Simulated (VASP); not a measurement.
A run of VASP 6.6.1:

INCAR

```
SYSTEM = Al96N95F
ALGO = Normal ; EDIFF = 1E-6
ENCUT = 520 ; GGA = PE
ISIF = 2 ; ISMEAR = 0
LASPH = .True. ; LCHARG = .True.
LELF = .True. ; LREAL = Auto
LUSENCCL = .False. ; LVHAR = .True.
LWAVE = .False. ; NBANDS = 487
NELECT = 768.0 ; NELM = 80
PREC = Accurate ; SIGMA = 0.01
```

The input KPOINTS:

```
k-points
0
Gamma
  1 1 1
  0 0 0
```

The input POSCAR:

```
Al96N95F
1.0
   12.5190278292      0.0000001148      0.0000000000
   -6.2595140140     10.8417960733      0.0000000000
    0.0000000000      0.0000000000     15.0522098900
Al N F
96 95 1
Direct
    0.1658200401      0.0818268028      0.1658244489
    0.0825773873      0.1652269991      0.3319018997
    0.1657434243      0.0816714936      0.5005845627
    0.0824263262      0.1648565203      0.6682577566
    0.1661040550      0.0824020638      0.8336222784
    0.0820576859      0.1647648355      0.9991941025
[... 184 lines left out ...]
    0.8330470921      0.9163345528      0.7934128443
    0.3330490177      0.4163041282      0.4705118298
```

Potentials or basis: VASP PAW PBE potentials, release 64 (Al, N, F).

Launch:

```sh
$ cat potpaw_PBE.64/Al/POTCAR potpaw_PBE.64/N/POTCAR potpaw_PBE.64/F/POTCAR > POTCAR
$ mpirun -np 1 vasp_gam > vasp.out
```

Hardware: 1 × NVIDIA H100 80GB with 1 thread of Intel Xeon 8481C, with other jobs on the host.

**Question.** How long does it take, and how much memory?

**Answer.** It took 4.3 min on 1 × NVIDIA H100 80GB with 1 thread of Intel Xeon 8481C (shared host), peak memory 2.2 GiB. Counts: scf iterations 20, k points 1.
